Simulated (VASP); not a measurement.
Set up this calculation in VASP 6.6.1, as the native input.

```yaml
Task: electric field gradients
Functional: PBEsol
Potentials_or_basis: VASP PAW PBE potentials, release 64 (Ag)
Cutoff: 400 eV
k_mesh: 12 × 12 × 12
Occupations: fermi-dirac, width 0.05 eV
Spin: no spin polarisation
Dipole_correction: no
Further_INCAR_settings: ALGO = Normal; EDIFF = 1e-08; NBANDS = 12
```

The structure of Ag lies in POSCAR:

```
Ag
1.0
    2.7142680935      0.0000000000      0.0000000000
    0.0000000000      2.7142680935      0.0000000000
    0.0000000000      0.0000000000      2.7142680935
Ag
1
Direct
    0.0000000000      0.0000000000      0.0000000000
```

This isn't the form of Ag at room conditions, which is fcc.

These files were run (other wordings do the same):

INCAR

```
PREC     = Accurate       # precision mode
ENCUT    = 400            # plane-wave cutoff, eV
EDIFF    = 1E-8           # SCF threshold, eV
ISMEAR   = -1             # smearing method
SIGMA    = 0.05           # smearing width, eV
LREAL    = F              # projectors in reciprocal space
LASPH    = T              # aspherical terms in the spheres
NELM     = 120            # most SCF steps
ALGO     = Normal         # electronic algorithm
ISIF     = 2              # what is computed and relaxed
LWAVE    = F              # write WAVECAR
LCHARG   = F              # write CHGCAR
GGA      = PS             # functional
LEFG     = T            
NBANDS   = 12             # bands
GGA_COMPAT= F
```

KPOINTS

```
Automatic mesh
0
Gamma
  12 12 12
```

Potentials or basis: VASP PAW PBE potentials, release 64 (Ag).

Command:

```sh
$ cat potpaw_PBE.64/Ag/POTCAR > POTCAR
$ mpirun -np 1 vasp_std > vasp.out
```

Results of the run:

```yaml
Pressure: -3.0 GPa
Band_gap_on_the_k_mesh: zero (an odd number of electrons rules out a gap without spin polarisation)
Largest_electric_field_gradient_by_atom: under 0.05 V/Å² on every atom
```

Caveat: the cell stands under tension; the PAW data sets were made with another functional, which shifts forces and pressure a little.

Run time: 12 s on 1 thread of Intel Xeon 8481C, with other jobs on the host, peak memory 0.12 GiB.
